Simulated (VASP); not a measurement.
# Si2SnB3 (Cmmm) in VASP: relaxation of cell and atoms with PBE

Aim: the relaxation of cell and atoms of Si2SnB3 with PBE.

Program: VASP 6.6.1. These are calculated values, not measurements. Logs are shortened: lines on timing, memory, paths and dates and some standing lists are left out, and cuts for length are marked.

## (1) The cell of the first run

Symmetry: Cmmm, No. 65, orthorhombic system. The conventional cell has a = 4.755 Å, b = 8.557 Å, c = 3.924 Å, α = 90.00°, β = 90.00°, γ = 90.00°. Within 3.2 Å of Si (site symmetry 2/m) lie 6 B at 2.38 to 2.45 Å and 2 Si at 2.38 Å and 4 Sn at 3.14 Å. Within 3.6 Å of Sn (site symmetry mmm) lie 10 B at 2.76 to 3.08 Å and 8 Si at 3.14 Å. Within 3.1 Å of B (site symmetry m2m) lie 4 Si at 2.38 Å and 5 B at 2.48 to 3.05 Å and 3 Sn at 2.76 to 2.82 Å. Within 3.2 Å of B (site symmetry mmm) lie 4 Si at 2.45 Å and 4 B at 2.48 Å and 4 Sn at 3.08 Å.

The cell was generated, and may not be a known phase.

## (2) Relaxation of cell and atoms, PBE

Input file INCAR:

```
SYSTEM = Si2SnB3
  PREC = Accurate
  ENCUT = 1230
  EDIFF = 1E-7
  ISMEAR = 0
  SIGMA = 0.1
  LREAL = .FALSE.
  LASPH = .TRUE.
  NELM = 120
  ALGO = Normal
  ISIF = 3
  LWAVE = .FALSE.
  LCHARG = .FALSE.
  GGA = PE
  IBRION = 2
  NSW = 90
  EDIFFG = -0.04
  GGA_COMPAT = .FALSE.
  NELMIN = 4
```

Input file KPOINTS:

```
Automatic mesh
0
G
  4 4 4
  0 0 0
```

Input file POSCAR:

```
Si2SnB3
1.0
    2.3773447400     -4.2784860200      0.0000000000
    2.3773447400      4.2784860200      0.0000000000
    0.0000000000      0.0000000000      3.9238251400
Si Sn B
2 1 3
Direct
    0.5000000000      0.0000000000      0.5000000000
    0.0000000000      0.5000000000      0.5000000000
    0.0000000000      0.0000000000      0.0000000000
    0.6779564000      0.3220436000      0.0000000000
    0.3220436000      0.6779564000      0.0000000000
    0.5000000000      0.5000000000      0.5000000000
```

Potentials or basis: VASP PAW PBE potentials, release 64 (Si, Sn_d, B_h).

The run is started by

```bash
> cat potpaw_PBE.64/Si/POTCAR potpaw_PBE.64/Sn_d/POTCAR potpaw_PBE.64/B_h/POTCAR > POTCAR
> mpirun -np 1 vasp_std > vasp.out
```

OUTCAR:

```text
SYSTEM = Si2SnB3
   PREC = Accurate
   ENCUT = 1230
   EDIFF = 1E-7
   ISMEAR = 0
   LREAL = .FALSE.
   LASPH = .TRUE.
   NELM = 120
   ISIF = 3
   GGA = PE
   IBRION = 2
   NSW = 90
   EDIFFG = -0.04
   NELMIN = 4

 ion  position               nearest neighbor table
   1  0.500  0.000  0.500-   2 2.38   2 2.38   3 3.14   3 3.14   3 3.14   3 3.14
   2  0.000  0.500  0.500-   1 2.38   1 2.38   3 3.14   3 3.14   3 3.14   3 3.14
   3  0.000  0.000  0.000-   1 3.14   2 3.14   1 3.14   2 3.14   2 3.14   2 3.14   1 3.14   1 3.14

   4  0.678  0.322  0.000-
   5  0.322  0.678  0.000-
   6  0.500  0.500  0.500-

  LATTYP: Found a base centered orthorhombic cell.
 ALAT       =     4.7546894800
 B/A-ratio  =     1.7996910368
 C/A-ratio  =     0.8252537114

  Lattice vectors:

 A1 = (   2.3773447400,  -4.2784860200,   0.0000000000)
 A2 = (   2.3773447400,   4.2784860200,   0.0000000000)
 A3 = (   0.0000000000,   0.0000000000,   3.9238251400)

Analysis of symmetry for initial positions (statically):
=====================================================================
 Subroutine PRICEL returns:
 Original cell was already a primitive cell.

 Routine SETGRP: Setting up the symmetry group for a
 base centered orthorhombic supercell.

 Subroutine GETGRP returns: Found  8 space group operations
 (whereof  8 operations were pure point group operations)
 out of a pool of  8 trial point group operations.

The static configuration has the point symmetry D_2h.

Analysis of symmetry for dynamics (positions and initial velocities):
=====================================================================
 Subroutine PRICEL returns:
 Original cell was already a primitive cell.

 Routine SETGRP: Setting up the symmetry group for a
 base centered orthorhombic supercell.

 Subroutine GETGRP returns: Found  8 space group operations
 (whereof  8 operations were pure point group operations)
 out of a pool of  8 trial point group operations.

The dynamic configuration has the point symmetry D_2h.

 Subroutine INISYM returns: Found  8 space group operations
 (whereof  8 operations are pure point group operations),
 and found     1 'primitive' translations

----------------------------------------------------------------------------------------

                                     Primitive cell

  volume of cell :      79.8219

  direct lattice vectors                    reciprocal lattice vectors
     2.377344740 -4.278486020  0.000000000     0.210318677 -0.116863769  0.000000000
     2.377344740  4.278486020  0.000000000     0.210318677  0.116863769  0.000000000
     0.000000000  0.000000000  3.923825140     0.000000000  0.000000000  0.254853355

  length of vectors
     4.894610366  4.894610366  3.923825140     0.240605665  0.240605665  0.254853355

  position of ions in fractional coordinates (direct lattice)
     0.500000000  0.000000000  0.500000000
     0.000000000  0.500000000  0.500000000
     0.000000000  0.000000000  0.000000000
     0.677956400  0.322043600  0.000000000
     0.322043600  0.677956400  0.000000000
     0.500000000  0.500000000  0.500000000

  ion indices of the primitive-cell ions
   primitive index   ion index
                 1           1
                 2           2
                 3           3
                 4           4
                 5           5
                 6           6

----------------------------------------------------------------------------------------

 KPOINTS: Automatic mesh

Automatic generation of k-mesh.
 Grid dimensions read from file:
 generate k-points for:    4    4    4

 Generating k-lattice:

  Cartesian coordinates                     Fractional coordinates (reciprocal lattice)
     0.052579669 -0.029215942  0.000000000     0.250000000  0.000000000  0.000000000
     0.052579669  0.029215942  0.000000000     0.000000000  0.250000000  0.000000000
     0.000000000  0.000000000  0.063713339     0.000000000  0.000000000  0.250000000

  Length of vectors
     0.060151416  0.060151416  0.063713339

  Shift w.r.t. Gamma in fractional coordinates (k-lattice)
     0.000000000  0.000000000  0.000000000

 Subroutine IBZKPT returns following result:
 ===========================================

 Found     21 irreducible k-points:

 Following reciprocal coordinates:
            Coordinates               Weight
  0.000000  0.000000  0.000000      1.000000
  0.250000  0.000000  0.000000      4.000000
  0.500000  0.000000  0.000000      2.000000
  0.250000  0.250000  0.000000      2.000000
  0.500000  0.250000  0.000000      4.000000
 -0.250000  0.250000  0.000000      2.000000
[... 13 lines left out ...]
 -0.250000  0.250000  0.500000      2.000000
  0.500000  0.500000  0.500000      1.000000
   k-points           NKPTS =     21   k-points in BZ     NKDIM =     21   number of bands    NBANDS=     19
   number of dos      NEDOS =    301   number of ions     NIONS =      6
   total plane-waves  NPLWV = 150528
   dimension x,y,z NGX =    56 NGY =   56 NGZ =   48
   dimension x,y,z NGXF=   112 NGYF=  112 NGZF=   96
   ions per type =               2   1   3
   NGX,Y,Z   is equivalent  to a cutoff of  19.02, 19.02, 20.34 a.u.
   NGXF,Y,Z  is equivalent  to a cutoff of  38.04, 38.04, 40.67 a.u.
 SYSTEM =  Si2SnB3
   PREC   = accura    normal or accurate (medium, high low for compatibility)
   ISTART =      0    job   : 0-new  1-cont  2-samecut
   ICHARG =      2    charge: 1-file 2-atom 10-const
   ISPIN  =      1    spin polarized calculation?
   LNONCOLLINEAR =      F non collinear calculations
   LSORBIT =      F    spin-orbit coupling
   LASPH  =      T    aspherical Exc in radial PAW
   ENCUT  = 1230.0 eV  90.40 Ry    9.51 a.u.  14.00 14.00 11.22*2*pi/ulx,y,z
   NELM   =    120;   NELMIN=  4; NELMDL= -5     # of ELM steps
   EDIFF  = 0.1E-06   stopping-criterion for ELM
   LREAL  =      F    real-space projection
   EDIFFG = -.4E-01   stopping-criterion for IOM
   NSW    =     90    number of steps for IOM
   IBRION =      2    ionic relax: 0-MD 1-quasi-New 2-CG
   NFREE  =      1    steps in history (QN), initial steepest desc. (CG)
   ISIF   =      3    stress and relaxation
   ISYM   =      2    0-nonsym 1-usesym 2-fastsym
   POTIM  = 0.5000    time-step for ionic-motion
   TEBEG  =    0.0;   TEEND  =   0.0 temperature during run
   PSTRESS=    0.0 pullay stress
   NELECT =      31.0000    total number of electrons
   NUPDOWN=      -1.0000    fix difference up-down
   EMIN   =  10.00;   EMAX   =-10.00  energy-range for DOS
   EFERMI =   0.00;   METHOD = LEGACY
   ISMEAR =     0;   SIGMA  =   0.10  broadening in eV -4-tet -1-fermi 0-gaus
   EFERMI_NEDOS =   21; number of points for ismear=-14 and -15
   IALGO  =     38    algorithm
   IMIX   =      4    mixing-type and parameters
     AMIX     =   0.40;   BMIX     =  1.00
     AMIX_MAG =   1.60;   BMIX_MAG =  1.00
  volume/ion in A,a.u.               =      13.30        89.78
  Fermi-wavevector in a.u.,A,eV,Ry     =   1.194414  2.257114 19.410397  1.426624
  Thomas-Fermi vector in A             =   2.330404
   LORBIT       =      0    0 simple, 1 ext, 2 COOP (PROOUT), +10 PAW based schemes
   GGA     = PE    functional components
   LHFCALC =     F    Hartree Fock is set to
   AEXX    =    0.0000 exact exchange contribution
   IVDW    =     0    specifies the selected vdW correction
   LEPSILON=     F    determine dielectric tensor
   LRPA    =     F    only Hartree local field effects (RPA)
 conjugate gradient relaxation of ions
 non-spin polarized calculation
 Gauss-broadening in eV      SIGMA  =   0.10
  energy-cutoff  :     1230.00
  volume of cell :       79.82
 maximum number of plane-waves:      7848
   NGX = 27   NGY = 27   NGZ = 23

--------------------------------------- Ionic step        1  -------------------------------------------

 number of electron      31.0000000 magnetization

 Free energy of the ion-electron system (eV)
  ---------------------------------------------------
  ext. energy  EPLUGINS =         0.00000000
  ---------------------------------------------------
  free energy    TOTEN  =       -26.71136358 eV

  energy without entropy =      -26.69729525  energy(sigma->0) =      -26.70432941

------------------------ aborting loop because EDIFF is reached ----------------------------------------

  FORCE on cell =-STRESS in cart. coord.  units (eV):
  Direction    XX          YY          ZZ          XY          YZ          ZX
  --------------------------------------------------------------------------------------
  -------------------------------------------------------------------------------------
  Total        1.1115357     -1.1493055     -8.6183199      0.0000000      0.0000000      0.0000000
  in kB       22.3106415    -23.0687537   -172.9861261      0.0000000      0.0000000      0.0000000
  external PRESSURE =     -57.9147461 kB  Pullay stress =       0.0000000 kB
[... 101 lines left out ...]
  FREE ENERGIE OF THE ION-ELECTRON SYSTEM (eV)
  ---------------------------------------------------
  free  energy   TOTEN  =       -26.4174115797 eV

  energy  without entropy=      -26.4053383378  energy(sigma->0) =      -26.41137496

 E-fermi :  10.1126     XC(G=0): -11.5685

 val. band max:       10.0745240292   @ k =   0.5000   0.0000   0.2500
 cond. band min:      10.1583568273   @ k =   0.2500   0.0000   0.5000
 fundamental gap:      0.0838327981
 Fermi energy:        10.1126026496

 k-point     1 :       0.0000    0.0000    0.0000
  band No.  band energies     occupation
      1     -11.8281      2.00000
      2     -11.5770      2.00000
      3     -11.5352      2.00000
      4     -11.4719      2.00000
      5     -11.4456      2.00000
      6      -4.7573      2.00000
[... 11 lines left out ...]
     18      14.1216      0.00000
     19      14.6367      0.00000
[... 423 lines left out ...]
      3     -11.5328      2.00000
      4     -11.5161      2.00000
      5     -11.3386      2.00000
      6      -0.4671      2.00000
[... 11 lines left out ...]
     18      13.2571      0.00000
     19      13.2687      0.00000

[... ionic steps 4 to 32 ...]

--------------------------------------- Ionic step       33  -------------------------------------------

 number of electron      31.0000002 magnetization

------------------------ aborting loop because EDIFF is reached ----------------------------------------

  FORCE on cell =-STRESS in cart. coord.  units (eV):
  Direction    XX          YY          ZZ          XY          YZ          ZX
  --------------------------------------------------------------------------------------
  -------------------------------------------------------------------------------------
  Total       -0.2733882     -0.0495539      0.1086993      0.0000000      0.0000000      0.0000000
  in kB       -5.7539271     -1.0429482      2.2877635      0.0000000      0.0000000      0.0000000
  external PRESSURE =      -1.5030372 kB  Pullay stress =       0.0000000 kB
[... 65 lines left out ...]
  energy  without entropy=      -30.9608799312  energy(sigma->0) =      -30.96344747

--------------------------------------- Ionic step       35  -------------------------------------------

 number of electron      31.0000002 magnetization

 Free energy of the ion-electron system (eV)
  ---------------------------------------------------
  ext. energy  EPLUGINS =         0.00000000
  ---------------------------------------------------
  free energy    TOTEN  =       -30.96632157 eV

  energy without entropy =      -30.96102439  energy(sigma->0) =      -30.96367298

 E-fermi :   9.2105     XC(G=0): -11.2975

 val. band max:        9.2088957621   @ k =   0.5000   0.5000   0.2500
 cond. band min:       9.2538078612   @ k =   0.5000   0.0000   0.2500
 fundamental gap:      0.0449120991
 Fermi energy:         9.2105215599

 k-point     1 :       0.0000    0.0000    0.0000
  band No.  band energies     occupation
      1     -12.5792      2.00000
      2     -12.3262      2.00000
      3     -12.2914      2.00000
      4     -12.2458      2.00000
      5     -12.2243      2.00000
      6      -5.1991      2.00000
[... 11 lines left out ...]
     18      13.3162      0.00000
     19      13.9042      0.00000
[... 471 lines left out ...]
  FREE ENERGIE OF THE ION-ELECTRON SYSTEM (eV)
  ---------------------------------------------------
  free  energy   TOTEN  =       -30.9663215697 eV

  energy  without entropy=      -30.9610243860  energy(sigma->0) =      -30.96367298

 reached required accuracy - stopping structural energy minimisation
```

It took 46 min on 1 thread of Intel Xeon Platinum 8259CL at 2.50GHz (Skylake/Cascade Lake), shared host; peak memory 0.53 GiB.

What came out:

| Property | Result |
| --- | --- |
| Free energy | -30.9663 eV |
| Relaxed volume | 12.67 Å³/atom |
| Relaxed cell | a = 5.093 Å, b = 5.093 Å, c = 2.970 Å, α = 90.00°, β = 90.00°, γ = 99.30° |
| Space group after relaxing (to 0.1 Å) | Cmmm (No. 65) |
| Energy gained by relaxing | 709.2 meV/atom |
| Ionic steps | 35 |
| Pressure after relaxing | 0.0 GPa |
| Largest force after relaxing | 0.017 eV/Å |
| Band gap on the k mesh | zero (an odd number of electrons rules out a gap without spin polarisation) |

Forces on the atoms (eV/Å):
```
Si   0.000  0.000  0.000
Si   0.000  0.000  0.000
Sn   0.000  0.000  0.000
B    0.000  0.017  0.000
B    0.000 -0.017  0.000
B    0.000  0.000  0.000
```

Step by step:
```csv
step,energy change (eV),largest force (eV/Å),pressure (GPa),volume (Å³)
1,0.0000,0.0775,-5.79,79.82
2,-0.8625,0.4148,-1.45,74.26
3,0.2940,2.9190,49.92,57.55
4,-1.4386,1.2719,5.16,69.38
5,-1.5248,1.6584,11.36,66.45
6,-1.7862,1.8710,11.88,66.26
7,-1.3115,2.4727,19.98,65.01
8,-1.6777,2.1622,15.15,66.74
9,-2.4024,1.2582,4.92,71.80
10,-2.1898,0.3907,-0.39,81.16
11,-2.5508,0.1687,0.40,76.06
12,-2.5515,0.1196,0.61,75.67
13,-2.5534,0.1008,0.44,75.74
14,-2.5580,0.0314,-0.06,75.95
15,-2.5602,0.1415,-0.94,76.35
16,-2.5607,0.0810,-0.65,76.21
17,-2.5642,0.1281,-0.27,75.96
18,-2.5658,0.1962,0.20,75.66
19,-2.5712,0.3440,0.30,75.56
20,-2.6234,0.8798,0.63,75.27
21,-2.9647,1.4360,1.05,74.62
22,-3.6417,1.8673,3.35,73.07
23,-3.4180,0.2519,12.68,68.89
24,-3.8868,1.5822,6.27,71.35
25,-3.8830,1.4942,6.79,71.12
26,-3.9422,1.4223,5.51,71.75
27,-4.0780,1.1884,1.96,73.68
28,-4.1709,0.7161,-3.81,77.63
29,-4.2241,0.3757,-2.68,77.33
30,-4.2493,0.1120,-1.24,76.98
31,-4.2494,0.1578,-1.12,76.95
32,-4.2532,0.0661,-0.65,76.55
33,-4.2546,0.0257,-0.15,76.12
34,-4.2547,0.0302,-0.12,76.10
35,-4.2550,0.0167,-0.04,76.02
```

Final structure:
```
Si Sn B
1.0
     3.29712   -3.88116    0.00000
     3.29712    3.88116    0.00000
     0.00000    0.00000    2.97023
Si Sn B
2 1 3
Direct
  0.50000 0.00000 0.50000
  0.00000 0.50000 0.50000
  0.00000 0.00000 0.00000
  0.61228 0.38772 0.00000
  0.38772 0.61228 0.00000
  0.50000 0.50000 0.50000
```

Levels at points of the mesh, in eV from the Fermi level:
```csv
k point,band 12,band 13,band 14,band 15,band 16,band 17,band 18,band 19
"(0.00, 0.00, 0.00)",-4.26,-4.21,-1.97,1.50,3.19,3.45,4.11,4.69
"(0.50, 0.00, 0.00)",-4.14,-2.53,-1.65,1.17,1.87,2.16,4.19,4.82
"(0.50, 0.50, 0.00)",-2.87,-1.68,-1.13,1.24,1.50,1.87,2.85,3.19
"(0.00, 0.00, 0.50)",-4.29,-3.83,-2.96,-2.67,-1.38,-0.38,0.17,0.75
"(0.50, 0.00, 0.50)",-4.34,-3.38,-2.16,-2.09,-0.70,-0.35,0.73,1.01
"(0.50, 0.50, 0.50)",-5.66,-5.43,-1.17,-0.92,1.85,1.97,2.30,2.48
```

Caveat: the k points lie up to 0.53 Å⁻¹ apart in the final cell, too coarse for converged energies and pressures of a metal; a cell axis changed by over 15 % at a fixed basis, so the end point is rough; spin-orbit coupling is left out, which moves the levels of the heavy elements; an odd number of electrons without spin polarisation forces a metal; a magnetic or distorted state may lie lower.

The gap in the log of VASP goes by the Fermi energy; the results here count the filled bands.